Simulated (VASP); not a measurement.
A run of VASP 6.6.1 is set up as follows.

The input INCAR:

```
ALGO = Normal
EDIFF = 1E-6
ENCUT = 600
GGA = PE
GGA_COMPAT = False
ISIF = 2
ISMEAR = 0
LASPH = True
LCHARG = False
LREAL = False
LWAVE = False
NBANDS = 35
NELM = 120
PREC = Accurate
SIGMA = 0.15
```

The input KPOINTS:

```
k-points
0
Gamma
  3 2 3
```

POSCAR

```
Al2SiF2
1.0
    5.1318533479      0.0000000000      0.0000000000
    0.0000000000      6.0209104593      0.0000000000
    0.0000000000      0.0000000000      4.8974758680
Al Si F
4 2 4
Direct
    0.1939827853      0.8304573719      0.0000000000
    0.8060172147      0.1695426281      0.0000000000
    0.3060172147      0.3304573719      0.5000000000
    0.6939827853      0.6695426281      0.5000000000
    0.0000000000      0.0000000000      0.5000000000
    0.5000000000      0.5000000000      0.0000000000
    0.0000000000      0.5000000000      0.0000000000
    0.5000000000      0.0000000000      0.5000000000
    0.0000000000      0.5000000000      0.5000000000
    0.5000000000      0.0000000000      0.0000000000
```

Potentials or basis: VASP PAW PBE potentials, release 64 (Al, Si, F).

The run is started by

```bash
$ cat potpaw_PBE.64/Al/POTCAR potpaw_PBE.64/Si/POTCAR potpaw_PBE.64/F/POTCAR > POTCAR
$ mpirun -np 1 vasp_std > vasp.out
```

(1) Predict the largest force.

(2) Estimate the pressure.

(3) What does it give for the band gap on the k mesh?

## Answers

(1) 0.006 eV/Å.

(2) -0.1 GPa.

(3) zero (bands 24 and 25 overlap by 1.56 eV).

Caveat: the k points lie up to 0.52 Å⁻¹ apart, too coarse for converged energies and pressures of a metal.

Cost: the PBE single point behind this (10 atoms in its input) took 20 s on one MPI rank of Intel Xeon 8481C. The host was shared with other jobs.
